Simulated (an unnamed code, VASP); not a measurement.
**One calculation of HfC, two programs**

```xyz
2
Lattice="0.0000 2.3706 2.3706 2.3706 0.0000 2.3706 2.3706 2.3706 0.0000" Properties=species:S:1:pos:R:3 pbc="T T T"
Hf    2.3706    2.3706    2.3706
C     0.0000    0.0000    0.0000
```

Alike in both runs: task single point; functional HSE06; k mesh 6 × 6 × 6; occupations fermi-dirac, width 0.05 eV; no spin polarisation.

```csv
,VASP,unnamed code
version,VASP 6.6.1,unnamed code
potentials or method,"VASP PAW PBE potentials, release 64 (Hf_pv, C)",unnamed-code PAW
plane-wave cutoff (eV),520,420
valence electrons in the cell,14,30
```

```csv
,VASP,unnamed code,unnamed code less VASP
gap on the k mesh at the Fermi level (eV),none,none,-
pressure (GPa),-16.5,-13.8,+2.67
```

A gap of «none» marks a metal or a gap that the smearing closes. With one functional, cell and mesh, what is left measures potentials, basis and numerics. VASP's potentials hold 14 valence electrons a cell and the unnamed code's 30, so a difference there can come from the potentials and not from the codes.

The k mesh is coarse, so the values compare programs but aren't converged. Spin-orbit coupling is off throughout.

Run times:

|  | VASP | unnamed code |
| --- | --- | --- |
| wall time | not given | 33 s |
| run on | 1 core | 2 threads |
| processor | AMD EPYC 7R13 (Zen 3) | AMD EPYC 7R13 (Zen 3) |
| GPUs | none | 1 NVIDIA H100 GPU |
| launch command | `mpirun -np 1 vasp_std > vasp.out` | not recorded |

Each time is that of a single run on a host shared with other jobs, which can slow it. A time includes anything else that the run computed. The unnamed code was a development build. These times show the scale of the cost.
